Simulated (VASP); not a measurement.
# InSe (P1) in VASP: single point with r2SCAN

Aim: the single point of InSe with r2SCAN.

All numbers are computed with VASP 6.6.1; they aren't measurements. Logs are shortened: lines on timing, memory, paths and dates and some standing lists are left out, and cuts for length are marked.

## 1. The cell of the first run

The typed cell holds 4 atoms: a = 3.974 Å, b = 3.974 Å, c = 8.447 Å, α = 76.40°, β = 76.40°, γ = 60.00°.

## 2. Single point, r2SCAN

Contents of POSCAR:

```
InSe
1.0
   -1.9868483300      3.4413222500      0.0000000000
   -3.9736966567      0.0000000000      0.0000000000
   -1.9868483300      1.1471074200      8.1298164600
In Se
2 2
Direct
    0.8543064425      0.9201107834      0.3384820307
    0.0328170115      0.9698765044      0.9982605452
    0.4221432806      0.3520265620      0.8371055392
    0.1330352754      0.2002881602      0.4992458549
```

Contents of INCAR.step1:

```
SYSTEM = InSe
  PREC = Accurate
  ENCUT = 550
  ISMEAR = -1
  SIGMA = 0.01
  LREAL = .FALSE.
  LASPH = .TRUE.
  NELM = 120
  NBANDS = 27
  GGA = PE
  ALGO = Normal
  EDIFF = 1E-5
  LWAVE = .TRUE.
  LCHARG = .FALSE.
  GGA_COMPAT = .FALSE.
```

Contents of INCAR.step2:

```
SYSTEM = InSe
  PREC = Accurate
  ENCUT = 550
  EDIFF = 1E-6
  ISMEAR = -1
  SIGMA = 0.01
  LREAL = .FALSE.
  LASPH = .TRUE.
  NELM = 120
  ALGO = Normal
  ISIF = 2
  LWAVE = .FALSE.
  LCHARG = .FALSE.
  METAGGA = R2SCAN
  LMIXTAU = .TRUE.
  NBANDS = 27
  ISTART = 1
  GGA_COMPAT = .FALSE.
```

Contents of KPOINTS:

```
Automatic mesh
0
Gamma
  2 3 1
  0.25 0.25 0.25
```

Potentials or basis: VASP PAW PBE potentials, release 64 (In_d, Se).

Started as:

```
$ cat potpaw_PBE.64/In_d/POTCAR potpaw_PBE.64/Se/POTCAR > POTCAR
$ cp INCAR.step1 INCAR
$ mpirun -np 1 vasp_std > vasp.out
$ cp INCAR.step2 INCAR
$ mpirun -np 1 vasp_std > vasp.out
```

OUTCAR:

```text
SYSTEM = InSe
   PREC = Accurate
   ENCUT = 550
   EDIFF = 1E-6
   ISMEAR = -1
   LREAL = .FALSE.
   LASPH = .TRUE.
   NELM = 120
   ISIF = 2
   METAGGA = R2SCAN
   ISTART = 1

 ion  position               nearest neighbor table
   1  0.854  0.920  0.338-   4 2.64   4 2.64   4 2.64   2 2.78
   2  0.033  0.970  0.998-   3 2.63   3 2.64   3 2.66   1 2.78
   3  0.422  0.352  0.837-   2 2.63   2 2.64   2 2.66
   4  0.133  0.200  0.499-   1 2.64   1 2.64   1 2.64

  LATTYP: Found a trigonal (rhomboedric) cell.
 ALAT       =     8.4473272317
 COS(alpha) =     0.8893578034

  Lattice vectors:

 A1 = (  -0.0000000000,  -2.2942148300,   8.1298164600)
 A2 = (   1.9868483267,   1.1471074200,   8.1298164600)
 A3 = (  -1.9868483300,   1.1471074200,   8.1298164600)

Analysis of symmetry for initial positions (statically):
=====================================================================
 Subroutine PRICEL returns:
 Original cell was already a primitive cell.

 Routine SETGRP: Setting up the symmetry group for a
 trigonal (rhombohedral) supercell.

 Subroutine GETGRP returns: Found  1 space group operations
 (whereof  1 operations were pure point group operations)
 out of a pool of 12 trial point group operations.

The static configuration has the point symmetry C_1 .

Analysis of symmetry for dynamics (positions and initial velocities):
=====================================================================
 Subroutine PRICEL returns:
 Original cell was already a primitive cell.

 Routine SETGRP: Setting up the symmetry group for a
 trigonal (rhombohedral) supercell.

 Subroutine GETGRP returns: Found  1 space group operations
 (whereof  1 operations were pure point group operations)
 out of a pool of 12 trial point group operations.

The dynamic configuration has the point symmetry C_1 .

 Subroutine INISYM returns: Found  1 space group operations
 (whereof  1 operations are pure point group operations),
 and found     1 'primitive' translations

----------------------------------------------------------------------------------------

                                     Primitive cell

  volume of cell :     111.1734

  direct lattice vectors                    reciprocal lattice vectors
[... 89 lines left out ...]
   LNONCOLLINEAR =      F non collinear calculations
   LSORBIT =      F    spin-orbit coupling
   LASPH  =      T    aspherical Exc in radial PAW
   ENCUT  =  550.0 eV  40.42 Ry    6.36 a.u.   7.60  7.60 16.15*2*pi/ulx,y,z
   NELM   =    120;   NELMIN=  2; NELMDL=  0     # of ELM steps
   EDIFF  = 0.1E-05   stopping-criterion for ELM
   LREAL  =      F    real-space projection
   EDIFFG = 0.1E-04   stopping-criterion for IOM
   NSW    =      0    number of steps for IOM
   IBRION =     -1    ionic relax: 0-MD 1-quasi-New 2-CG
   NFREE  =      0    steps in history (QN), initial steepest desc. (CG)
   ISIF   =      2    stress and relaxation
   ISYM   =      2    0-nonsym 1-usesym 2-fastsym
   POTIM  = 0.5000    time-step for ionic-motion
   TEBEG  =    0.0;   TEEND  =   0.0 temperature during run
   PSTRESS=    0.0 pullay stress
   NELECT =      38.0000    total number of electrons
   NUPDOWN=      -1.0000    fix difference up-down
   EMIN   =  10.00;   EMAX   =-10.00  energy-range for DOS
   EFERMI =   0.00;   METHOD = LEGACY
   ISMEAR =    -1;   SIGMA  =   0.01  broadening in eV -4-tet -1-fermi 0-gaus
   EFERMI_NEDOS =   21; number of points for ismear=-14 and -15
   IALGO  =     38    algorithm
   IMIX   =      4    mixing-type and parameters
     AMIX     =   0.40;   BMIX     =  1.00
     AMIX_MAG =   1.60;   BMIX_MAG =  1.00
  volume/ion in A,a.u.               =      27.79       187.56
  Fermi-wavevector in a.u.,A,eV,Ry     =   1.144640  2.163057 17.826378  1.310202
  Thomas-Fermi vector in A             =   2.281332
   LORBIT       =      0    0 simple, 1 ext, 2 COOP (PROOUT), +10 PAW based schemes
   METAGGA = R2SCAN    functional components
   LHFCALC =     F    Hartree Fock is set to
   AEXX    =    0.0000 exact exchange contribution
   IVDW    =     0    specifies the selected vdW correction
   LEPSILON=     F    determine dielectric tensor
   LRPA    =     F    only Hartree local field effects (RPA)
 non-spin polarized calculation
  energy-cutoff  :      550.00
  volume of cell :      111.17
 maximum number of plane-waves:      3269
 NGX is ok and might be reduce to    30

 number of electron      38.0000001 magnetization

 Free energy of the ion-electron system (eV)
  ---------------------------------------------------
  ext. energy  EPLUGINS =         0.00000000
  ---------------------------------------------------
  free energy    TOTEN  =       -76.58082122 eV

  energy without entropy =      -76.58082122  energy(sigma->0) =      -76.58082122

 E-fermi :   3.8341     XC(G=0):  -9.7364

 val. band max:        3.5564933291   @ k =   0.1250   0.0833   0.2500
 cond. band min:       6.2245919857   @ k =  -0.3750   0.4167   0.2500
 fundamental gap:      2.6680986566
 Fermi energy:         3.8340735683

 k-point     1 :       0.1250    0.0833    0.2500
  band No.  band energies     occupation
      1     -10.9684      2.00000
      2     -10.8309      2.00000
      3     -10.7654      2.00000
      4     -10.7367      2.00000
      5     -10.6635      2.00000
      6     -10.6507      2.00000
[... 169 lines left out ...]
     26      11.5351      0.00000
     27      12.3759      0.00000

------------------------ aborting loop because EDIFF is reached ----------------------------------------

  FORCE on cell =-STRESS in cart. coord.  units (eV):
  Direction    XX          YY          ZZ          XY          YZ          ZX
  --------------------------------------------------------------------------------------
  -------------------------------------------------------------------------------------
  Total        1.1887149      1.2134203      0.7328189     -0.1529817      0.7743052      0.4438172
  in kB       17.1311883     17.4872313     10.5610342     -2.2046992     11.1589152      6.3960800
  external PRESSURE =      15.0598179 kB  Pullay stress =       0.0000000 kB

 VOLUME and BASIS-vectors are now :
 -----------------------------------------------------------------------------
  energy-cutoff  :      550.00
  volume of cell :      111.17
      direct lattice vectors                 reciprocal lattice vectors
    -1.986848330  3.441322250  0.000000000     0.000000000  0.290585980 -0.041001336
    -3.973696657  0.000000000  0.000000000    -0.251654841 -0.145292990 -0.041001336
    -1.986848330  1.147107420  8.129816460     0.000000000  0.000000000  0.123004007

 POSITION                                       TOTAL-FORCE (eV/Angst)
 -----------------------------------------------------------------------------------
     -6.02613      3.32822      2.75180        -0.004841     -0.012462      0.087171
     -5.90259      1.25805      8.11568        -0.014342     -0.001106     -0.082090
     -3.90078      2.41298      6.80551        -0.004009     -0.025710      0.137735
     -2.05213      1.03051      4.05878         0.023192      0.039277     -0.142816
 -----------------------------------------------------------------------------------
    total drift:                               -0.000297     -0.000485     -0.000000

  FREE ENERGIE OF THE ION-ELECTRON SYSTEM (eV)
  ---------------------------------------------------
  free  energy   TOTEN  =       -76.5808212237 eV

  energy  without entropy=      -76.5808212237  energy(sigma->0) =      -76.58082122
```

It took 2.3 min on 1 thread of Intel Xeon 8481C, shared host; peak memory 0.25 GiB.

What came out:

* Free energy: -76.5808 eV
* Pressure: 1.5 GPa
* Largest force: 0.150 eV/Å
* Band gap on the k mesh: 2.67 eV (least direct gap 3.15 eV)

Forces in eV/Å, atoms in the order of the input:
```
In  -0.005 -0.012  0.087
In  -0.014 -0.001 -0.082
Se  -0.004 -0.026  0.138
Se   0.023  0.039 -0.143
```

Caveat: the PAW data sets were made with another functional, which shifts forces and pressure a little; spin-orbit coupling is left out, which moves the levels of the heavy elements; a shifted mesh leaves out Γ, where band edges can lie. A k mesh can miss the band edges.
